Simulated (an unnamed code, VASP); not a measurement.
## Cs3HSe2O8: VASP beside the unnamed code

The input POSCAR:

```
Cs3HSe2O8
1.0
    5.5670447218     -3.2638830000      0.0000000000
    5.5670447218      3.2638830000      0.0000000000
   -3.2441556003      0.0000000000      8.0419327156
Cs H Se O
3 1 2 8
Direct
    0.9992060000      0.9992060000      0.9954970000
    0.8026070000      0.8026070000      0.3923740000
    0.1982590000      0.1982590000      0.6113660000
    0.4805080000      0.4805080000      0.0025020000
    0.5726940000      0.5726940000      0.7683300000
    0.4289480000      0.4289480000      0.2380290000
    0.6029200000      0.6029200000      0.9773740000
    0.3900280000      0.3900280000      0.0204420000
    0.3024280000      0.7267200000      0.3072420000
    0.7267200000      0.3024280000      0.3072420000
    0.6974310000      0.2745780000      0.6893530000
    0.2745780000      0.6974310000      0.6893530000
    0.7118010000      0.7118010000      0.7380800000
    0.2868720000      0.2868720000      0.2578160000
```

File INCAR.step1:

```
SYSTEM = Cs3HSe2O8
PREC = Accurate ; ENCUT = 520
ISMEAR = -1 ; SIGMA = 0.02
LREAL = .FALSE. ; LASPH = .TRUE.
NELM = 100 ; NBANDS = 57
GGA = PE ; ALGO = Normal
EDIFF = 1E-4 ; LWAVE = .TRUE.
LCHARG = .FALSE.
```

INCAR.step2

```
SYSTEM = Cs3HSe2O8
PREC = Accurate ; ENCUT = 520
EDIFF = 1E-8 ; ISMEAR = -1
SIGMA = 0.02 ; LREAL = .FALSE.
LASPH = .TRUE. ; NELM = 100
ALGO = Normal ; ISIF = 2
LWAVE = .FALSE. ; LCHARG = .FALSE.
METAGGA = R2SCAN ; LMIXTAU = .TRUE.
LEFG = .TRUE. ; NBANDS = 57
ISTART = 1
```

File KPOINTS:

```
regular mesh
0
G
  4 4 3
  0 0 0
```

Input for the unnamed code:

```yaml
crystal:
  lattice:
    - [5.5670447218, -3.263883, 0.0]
    - [5.5670447218, 3.263883, 0.0]
    - [-3.2441556003, 0.0, 8.0419327156]
  atoms:
    - { symbol: Cs, position: [0.999206, 0.999206, 0.995497] }
    - { symbol: Cs, position: [0.802607, 0.802607, 0.392374] }
    - { symbol: Cs, position: [0.198259, 0.198259, 0.611366] }
    - { symbol: H, position: [0.480508, 0.480508, 0.002502] }
    - { symbol: Se, position: [0.572694, 0.572694, 0.76833] }
    - { symbol: Se, position: [0.428948, 0.428948, 0.238029] }
    - { symbol: O, position: [0.60292, 0.60292, 0.977374] }
    - { symbol: O, position: [0.390028, 0.390028, 0.020442] }
    - { symbol: O, position: [0.302428, 0.72672, 0.307242] }
    - { symbol: O, position: [0.72672, 0.302428, 0.307242] }
    - { symbol: O, position: [0.697431, 0.274578, 0.689353] }
    - { symbol: O, position: [0.274578, 0.697431, 0.689353] }
    - { symbol: O, position: [0.711801, 0.711801, 0.73808] }
    - { symbol: O, position: [0.286872, 0.286872, 0.257816] }
kpoints:
  mp_grid: { grid: [4, 4, 3] }
scf:
  occupations: { method: fermi_dirac, width: 0.02 }
hamiltonian:
  xc: r2scan
  pseudopotentials: { kind: paw }
output:
  forces: true
  stress: true
  populations: true
  efg:
    quadrupole_moments_barn: { Cs: -0.00343, H: 0.00285783, O: -0.02558 }
    contact_densities: true
```

Alike in both runs: task electric field gradients; functional r2SCAN; k mesh 4 × 4 × 3; occupations fermi-dirac, width 0.02 eV; no spin polarisation.

|  | VASP | unnamed code |
| --- | --- | --- |
| version | VASP 6.6.1 | unnamed code |
| potentials or method | VASP PAW PBE potentials, release 64 (Cs_sv, H, Se, O) | plane-wave PAW, scalar-relativistic |
| plane-wave cutoff (eV) | 520 | 500 |
| valence electrons in the cell | 88 | 108 |

```tsv
	VASP	unnamed code	unnamed code less VASP
gap on the k mesh at the Fermi level (eV)	4.05	4.08	+0.032
pressure (GPa)	-3.0	-3.6	-0.60
traceless stress, the component that is largest in VASP (GPa)	0.31	0.54	+0.226
rms of the force components (eV/Å)	0.313	0.432	+0.1182
size of Vzz on the site where it differs most (V/Å²)	100.9	93.1	-7.83
```

VASP's potentials were made for PBE, not for r2SCAN. Atom by atom the forces differ by 0.122 eV/Å (rms over components). One of these differences is far larger than is usual between the two programs; its cause wasn't traced. VASP's potentials hold 88 valence electrons a cell and the unnamed code's 108, so a difference there can come from the potentials and not from the codes.

Neither program's run includes spin-orbit coupling.

Time and hardware:

|  | VASP | unnamed code |
| --- | --- | --- |
| wall time | not given | 114 s |
| run on | 1 core | 1 thread |
| processor | Intel Xeon 6975P-C (Granite Rapids) | Arm Neoverse V1 |
| launch command | `mpirun -np 1 vasp_std > vasp.out` | `dft run input.yaml --threads 1 --pin off --max-ram 2560MiB --backend cpu --events-out ev --progress --plain --runs-dir out` |

Each run was timed once on a host shared with other jobs, which can slow it. A run may also have computed things that aren't shown. The unnamed code was a development build.
